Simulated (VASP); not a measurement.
# Al3B2Sb (Immm) in VASP: single point with PBE

Aim: the single point of Al3B2Sb with PBE.

All numbers are computed with VASP 6.6.1; they aren't measurements. Logs are shortened: lines on timing, memory, paths and dates and some standing lists are left out, and cuts for length are marked.

### 1 The cell of the first run

The structure is orthorhombic, space group Immm (No. 71). The conventional cell has a = 3.533 Å, b = 5.256 Å, c = 10.053 Å, α = 90.00°, β = 90.00°, γ = 90.00°. Al (site symmetry mmm) has 4 B at 2.31 Å and 2 Sb at 2.63 Å and 2 Al at 2.73 Å within 3.1 Å. Within 2.9 Å of Al (site symmetry mm2) lie 4 B at 2.16 to 2.75 Å and 1 Al at 2.73 Å and 2 Sb at 2.90 Å. Within 3.0 Å of B (site symmetry mm2) lie 6 Al at 2.16 to 2.75 Å and 1 B at 2.98 Å. Sb (site symmetry mmm) has 6 Al at 2.63 to 2.90 Å and 10 B at 3.50 to 3.54 Å and 2 Sb at 3.53 Å within 3.6 Å.

The cell was generated, and may not be a known phase.

### 2 Single point, PBE

INCAR

```
PREC = Accurate
ENCUT = 500
EDIFF = 1E-6
ISMEAR = 0
SIGMA = 0.2
LREAL = False
LASPH = True
NELM = 120
ALGO = Normal
ISIF = 2
LWAVE = False
LCHARG = True
GGA = PE
LELF = True
LVHAR = True
NBANDS = 19
GGA_COMPAT = False
```

KPOINTS

```
regular mesh
0
Gamma
  6 6 6
```

POSCAR

```
Al3B2Sb
1.0
   -1.7663773568      2.6282328603      5.0264808454
    1.7663773568     -2.6282328603      5.0264808454
    1.7663773568      2.6282328603     -5.0264808454
Al B Sb
3 2 1
Direct
    0.0000000000      0.0000000000      0.0000000000
    0.7283476072      0.7283476072      0.0000000000
    0.2716523928      0.2716523928      0.0000000000
    0.1481942413      0.6481942413      0.5000000000
    0.8518057587      0.3518057587      0.5000000000
    0.5000000000      0.0000000000      0.5000000000
```

Potentials or basis: VASP PAW PBE potentials, release 64 (Al, B, Sb).

The run is started by

```bash
$ cat potpaw_PBE.64/Al/POTCAR potpaw_PBE.64/B/POTCAR potpaw_PBE.64/Sb/POTCAR > POTCAR
$ mpirun -np 1 vasp_std > vasp.out
```

OUTCAR:

```text
PREC = Accurate
   ENCUT = 500
   EDIFF = 1E-6
   ISMEAR = 0
   LREAL = False
   LASPH = True
   NELM = 120
   ISIF = 2
   GGA = PE

 ion  position               nearest neighbor table
   1  0.000  0.000  0.000-   4 2.31   5 2.31   4 2.31   5 2.31   6 2.63   6 2.63   3 2.73   2 2.73

   2  0.728  0.728  0.000-   5 2.16   5 2.16   1 2.73   4 2.75   4 2.75   6 2.90   6 2.90   3 3.20
                             3 3.20   3 3.20   3 3.20
   3  0.272  0.272  0.000-   4 2.16   4 2.16   1 2.73   5 2.75   5 2.75   6 2.90   6 2.90   2 3.20
                             2 3.20   2 3.20   2 3.20
   4  0.148  0.648  0.500-   3 2.16   3 2.16   1 2.31   1 2.31   2 2.75   2 2.75
   5  0.852  0.352  0.500-   2 2.16   2 2.16   1 2.31   1 2.31   3 2.75   3 2.75
   6  0.500  0.000  0.500-   1 2.63   1 2.63   2 2.90   3 2.90   3 2.90   2 2.90

  LATTYP: Found a body centered orthorhombic cell.
 ALAT       =     3.5327547136
 B/A-ratio  =     1.4879226402
 C/A-ratio  =     2.8456438405

  Lattice vectors:

 A1 = (  -1.7663773568,   2.6282328603,   5.0264808454)
 A2 = (   1.7663773568,  -2.6282328603,   5.0264808454)
 A3 = (   1.7663773568,   2.6282328603,  -5.0264808454)

Analysis of symmetry for initial positions (statically):
=====================================================================
 Subroutine PRICEL returns:
 Original cell was already a primitive cell.

 Routine SETGRP: Setting up the symmetry group for a
 body centered orthorhombic supercell.

 Subroutine GETGRP returns: Found  8 space group operations
 (whereof  8 operations were pure point group operations)
 out of a pool of  8 trial point group operations.

The static configuration has the point symmetry D_2h.

Analysis of symmetry for dynamics (positions and initial velocities):
=====================================================================
 Subroutine PRICEL returns:
 Original cell was already a primitive cell.

 Routine SETGRP: Setting up the symmetry group for a
 body centered orthorhombic supercell.

 Subroutine GETGRP returns: Found  8 space group operations
 (whereof  8 operations were pure point group operations)
 out of a pool of  8 trial point group operations.

The dynamic configuration has the point symmetry D_2h.

 Subroutine INISYM returns: Found  8 space group operations
 (whereof  8 operations are pure point group operations),
 and found     1 'primitive' translations

----------------------------------------------------------------------------------------

                                     Primitive cell

  volume of cell :      93.3408

  direct lattice vectors                    reciprocal lattice vectors
    -1.766377357  2.628232860  5.026480845     0.000000000  0.190241895  0.099473173
     1.766377357 -2.628232860  5.026480845     0.283065223  0.000000000  0.099473173
     1.766377357  2.628232860 -5.026480845     0.283065223  0.190241895  0.000000000

  length of vectors
     5.940808583  5.940808583  5.940808583     0.214678576  0.300034719  0.341054100

  position of ions in fractional coordinates (direct lattice)
     0.000000000  0.000000000  0.000000000
     0.728347607  0.728347607  0.000000000
     0.271652393  0.271652393  0.000000000
     0.148194241  0.648194241  0.500000000
     0.851805759  0.351805759  0.500000000
     0.500000000  0.000000000  0.500000000

  ion indices of the primitive-cell ions
   primitive index   ion index
                 1           1
                 2           2
                 3           3
                 4           4
                 5           5
                 6           6

----------------------------------------------------------------------------------------

 KPOINTS: regular mesh

Automatic generation of k-mesh.
 Grid dimensions read from file:
 generate k-points for:    6    6    6

 Generating k-lattice:

  Cartesian coordinates                     Fractional coordinates (reciprocal lattice)
     0.000000000  0.031706983  0.016578862     0.166666667  0.000000000  0.000000000
     0.047177537  0.000000000  0.016578862     0.000000000  0.166666667  0.000000000
     0.047177537  0.031706983  0.000000000     0.000000000  0.000000000  0.166666667

  Length of vectors
     0.035779763  0.050005786  0.056842350

  Shift w.r.t. Gamma in fractional coordinates (k-lattice)
     0.000000000  0.000000000  0.000000000

 Subroutine IBZKPT returns following result:
 ===========================================

 Found     46 irreducible k-points:

 Following reciprocal coordinates:
            Coordinates               Weight
  0.000000  0.000000  0.000000      1.000000
  0.166667 -0.000000  0.000000      4.000000
  0.333333  0.000000 -0.000000      4.000000
  0.500000 -0.000000  0.000000      2.000000
  0.000000  0.166667  0.000000      4.000000
  0.166667  0.166667  0.000000      8.000000
[... 16 lines left out ...]
 -0.166667  0.166667  0.166667      2.000000
  0.166667  0.333333  0.166667      4.000000
 [... further k-points ...]
   k-points           NKPTS =     46   k-points in BZ     NKDIM =     46   number of bands    NBANDS=     19
   number of dos      NEDOS =    301   number of ions     NIONS =      6
   total plane-waves  NPLWV = 110592
   dimension x,y,z NGX =    48 NGY =   48 NGZ =   48
   dimension x,y,z NGXF=    96 NGYF=   96 NGZF=   96
   ions per type =               3   2   1
   NGX,Y,Z   is equivalent  to a cutoff of  13.43, 13.43, 13.43 a.u.
   NGXF,Y,Z  is equivalent  to a cutoff of  26.86, 26.86, 26.86 a.u.
 SYSTEM =  unknown system
   PREC   = accura    normal or accurate (medium, high low for compatibility)
   ISTART =      0    job   : 0-new  1-cont  2-samecut
   ICHARG =      2    charge: 1-file 2-atom 10-const
   ISPIN  =      1    spin polarized calculation?
   LNONCOLLINEAR =      F non collinear calculations
   LSORBIT =      F    spin-orbit coupling
   LASPH  =      T    aspherical Exc in radial PAW
   ENCUT  =  500.0 eV  36.75 Ry    6.06 a.u.  10.83 10.83 10.83*2*pi/ulx,y,z
   NELM   =    120;   NELMIN=  2; NELMDL= -5     # of ELM steps
   EDIFF  = 0.1E-05   stopping-criterion for ELM
   LREAL  =      F    real-space projection
   EDIFFG = 0.1E-04   stopping-criterion for IOM
   NSW    =      0    number of steps for IOM
   IBRION =     -1    ionic relax: 0-MD 1-quasi-New 2-CG
   NFREE  =      0    steps in history (QN), initial steepest desc. (CG)
   ISIF   =      2    stress and relaxation
   ISYM   =      2    0-nonsym 1-usesym 2-fastsym
   POTIM  = 0.5000    time-step for ionic-motion
   TEBEG  =    0.0;   TEEND  =   0.0 temperature during run
   PSTRESS=    0.0 pullay stress
   NELECT =      20.0000    total number of electrons
   NUPDOWN=      -1.0000    fix difference up-down
   EMIN   =  10.00;   EMAX   =-10.00  energy-range for DOS
   EFERMI =   0.00;   METHOD = LEGACY
   ISMEAR =     0;   SIGMA  =   0.20  broadening in eV -4-tet -1-fermi 0-gaus
   EFERMI_NEDOS =   21; number of points for ismear=-14 and -15
   IALGO  =     38    algorithm
   IMIX   =      4    mixing-type and parameters
     AMIX     =   0.40;   BMIX     =  1.00
     AMIX_MAG =   1.60;   BMIX_MAG =  1.00
  volume/ion in A,a.u.               =      15.56       104.98
  Fermi-wavevector in a.u.,A,eV,Ry     =   0.979628  1.851228 13.057108  0.959670
  Thomas-Fermi vector in A             =   2.110495
   LORBIT       =      0    0 simple, 1 ext, 2 COOP (PROOUT), +10 PAW based schemes
   GGA     = PE    functional components
   LHFCALC =     F    Hartree Fock is set to
   AEXX    =    0.0000 exact exchange contribution
   IVDW    =     0    specifies the selected vdW correction
   LEPSILON=     F    determine dielectric tensor
   LRPA    =     F    only Hartree local field effects (RPA)
 non-spin polarized calculation
 Gauss-broadening in eV      SIGMA  =   0.20
  energy-cutoff  :      500.00
  volume of cell :       93.34
 maximum number of plane-waves:      2406
 NGX is ok and might be reduce to    48

 number of electron      20.0000000 magnetization

 Free energy of the ion-electron system (eV)
  ---------------------------------------------------
  ext. energy  EPLUGINS =         0.00000000
  ---------------------------------------------------
  free energy    TOTEN  =       -25.65034030 eV

  energy without entropy =      -25.59941388  energy(sigma->0) =      -25.62487709

 E-fermi :   7.2361     XC(G=0): -10.3633

 val. band max:        7.2328942457   @ k =   0.3333   0.5000   0.0000
 cond. band min:       7.2640960376   @ k =   0.5000   0.3333   0.0000
 fundamental gap:      0.0312017919
 Fermi energy:         7.2361423562

 k-point     1 :       0.0000    0.0000    0.0000
  band No.  band energies     occupation
      1      -4.8871      2.00000
      2      -0.5005      2.00000
      3       0.2541      2.00000
      4       1.9280      2.00000
      5       2.2305      2.00000
      6       2.6607      2.00000
[... 11 lines left out ...]
     18      14.3338      0.00000
     19      14.9598      0.00000

 k-point     2 :       0.1667   -0.0000    0.0000
  band No.  band energies     occupation
      1      -4.7183      2.00000
      2      -0.9816      2.00000
      3      -0.1881      2.00000
      4       1.3753      2.00000
      5       2.2828      2.00000
      6       3.7295      2.00000
[... 11 lines left out ...]
     18      14.1229      0.00000
     19      14.7617      0.00000

 k-point     3 :       0.3333    0.0000   -0.0000
  band No.  band energies     occupation
      1      -4.2347      2.00000
      2      -2.0465      2.00000
      3      -0.7276      2.00000
      4       0.8266      2.00000
      5       3.3821      2.00000
      6       5.3235      2.00000
[... 11 lines left out ...]
     18      13.5398      0.00000
     19      13.9178      0.00000

 k-point     4 :       0.5000   -0.0000    0.0000
  band No.  band energies     occupation
      1      -3.7362      2.00000
      2      -2.8091      2.00000
      3      -0.8911      2.00000
      4       0.6306      2.00000
      5       4.7320      2.00000
      6       5.2354      2.00000
[... 407 lines left out ...]
     18      13.0187      0.00000
     19      13.9996      0.00000

 k-point    23 :      -0.1667    0.1667    0.1667
  band No.  band energies     occupation
      1      -3.7096      2.00000
      2       0.0037      2.00000
      3       1.1259      2.00000
      4       2.0875      2.00000
      5       2.5611      2.00000
      6       3.1163      2.00000
[... 11 lines left out ...]
     18      14.6023      0.00000
     19      14.6751      0.00000

 k-point    24 :       0.1667    0.3333    0.1667
  band No.  band energies     occupation
      1      -2.1921      2.00000
      2      -0.5613      2.00000
      3       0.3687      2.00000
      4       1.0196      2.00000
      5       1.3096      2.00000
      6       2.4009      2.00000
[... 11 lines left out ...]
     18      13.7425      0.00000
     19      13.7745      0.00000

 [... further k-points ...]
[... 5 lines left out ...]
  --------------------------------------------------------------------------------------
  -------------------------------------------------------------------------------------
  Total        0.1586911     -0.0497281     -0.0650486     -0.0000000      0.0000000      0.0000000
  in kB        2.7239036     -0.8535743     -1.1165473     -0.0000000      0.0000000      0.0000000
  external PRESSURE =       0.2512607 kB  Pullay stress =       0.0000000 kB

 VOLUME and BASIS-vectors are now :
 -----------------------------------------------------------------------------
  energy-cutoff  :      500.00
  volume of cell :       93.34
      direct lattice vectors                 reciprocal lattice vectors
    -1.766377357  2.628232860  5.026480845     0.000000000  0.190241895  0.099473173
     1.766377357 -2.628232860  5.026480845     0.283065223  0.000000000  0.099473173
     1.766377357  2.628232860 -5.026480845     0.283065223  0.190241895  0.000000000

 POSITION                                       TOTAL-FORCE (eV/Angst)
 -----------------------------------------------------------------------------------
      0.00000      0.00000      0.00000         0.000000      0.000000     -0.000000
      0.00000      0.00000      7.32205         0.000000     -0.000000      0.006205
      0.00000      0.00000      2.73091        -0.000000      0.000000     -0.006205
      1.76638      0.00000      1.48979        -0.000000      0.000000     -0.012256
      0.00000      2.62823      3.53669         0.000000     -0.000000      0.012256
      0.00000      2.62823      0.00000         0.000000      0.000000     -0.000000
 -----------------------------------------------------------------------------------
    total drift:                                0.000000     -0.000000      0.000000

  FREE ENERGIE OF THE ION-ELECTRON SYSTEM (eV)
  ---------------------------------------------------
  free  energy   TOTEN  =       -25.6503403037 eV

  energy  without entropy=      -25.5994138830  energy(sigma->0) =      -25.62487709
```

Run time: 71 s. Hardware: 1 thread of Intel Xeon 8481C, shared host; peak memory 0.36 GiB.

Results:

```
Free energy            : -25.6503 eV
Pressure               : 0.0 GPa
Largest force          : 0.012 eV/Å
Band gap on the k mesh : zero (bands 10 and 11 overlap by 2.76 eV)
```

Forces in eV/Å, atoms in the order of the input:
```
Al   0.000  0.000  0.000
Al   0.000  0.000  0.006
Al   0.000  0.000 -0.006
B    0.000  0.000 -0.012
B    0.000  0.000  0.012
Sb   0.000  0.000  0.000
```

Caveat: spin-orbit coupling is left out, which moves the levels of the heavy elements.

The gap in the log of VASP goes by the Fermi energy; the results here count the filled bands.